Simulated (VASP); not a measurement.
A run of VASP 6.6.1 is set up as follows.

INCAR

```
ALGO     = Normal         # electronic algorithm
EDIFF    = 1E-7           # SCF threshold, eV
EDIFFG   = -0.004         # ionic threshold
ENCUT    = 500            # plane-wave cutoff, eV
GGA      = PS             # functional
GGA_COMPAT= False        
IBRION   = 2              # ionic algorithm
ISIF     = 3              # what is computed and relaxed
ISMEAR   = 0              # smearing method
LASPH    = True           # aspherical terms in the spheres
LCHARG   = False          # write CHGCAR
LREAL    = False          # projectors in reciprocal space
LWAVE    = False          # write WAVECAR
NELM     = 120            # most SCF steps
NELMIN   = 4            
NSW      = 70             # ionic steps
PREC     = Accurate       # precision mode
PSTRESS  = 750.0        
SIGMA    = 0.1            # smearing width, eV
```

KPOINTS

```
k-points
0
Gamma
  18 18 18
```

Contents of POSCAR:

```
Hf
1.0
   -1.5393526023      1.5393526023      1.5393526023
    1.5393526023     -1.5393526023      1.5393526023
    1.5393526023      1.5393526023     -1.5393526023
Hf
1
Direct
    0.0000000000      0.0000000000      0.0000000000
```

Potentials or basis: VASP PAW PBE potentials, release 64 (Hf_pv).

Launch:

```bash
$ cat potpaw_PBE.64/Hf_pv/POTCAR > POTCAR
$ mpirun -np 1 vasp_std > vasp.out
```

(1) Estimate the band gap on the k mesh.

(2) Predict the relaxed cell.

(3) What does it give for the space group after relaxing (to 0.1 Å)?

(4) Estimate the relaxed volume.

Results:

(1) zero (bands 5 and 6 overlap by 2.89 eV).

(2) a = 2.665 Å, b = 2.665 Å, c = 2.665 Å, α = 109.47°, β = 109.47°, γ = 109.47°.

(3) Im-3m (No. 229).

(4) 14.57 Å³/atom.

Caveat: the cell is relaxed towards a set pressure, so the run minimises the enthalpy, not the energy; the PAW data sets were made with another functional, which shifts forces and pressure a little; spin-orbit coupling is left out, which moves the levels of the heavy elements.

Run time: the PBEsol cell relaxation behind this took 27 s (wall time) on one MPI rank of Intel Xeon 8259CL. The host was shared with other jobs.
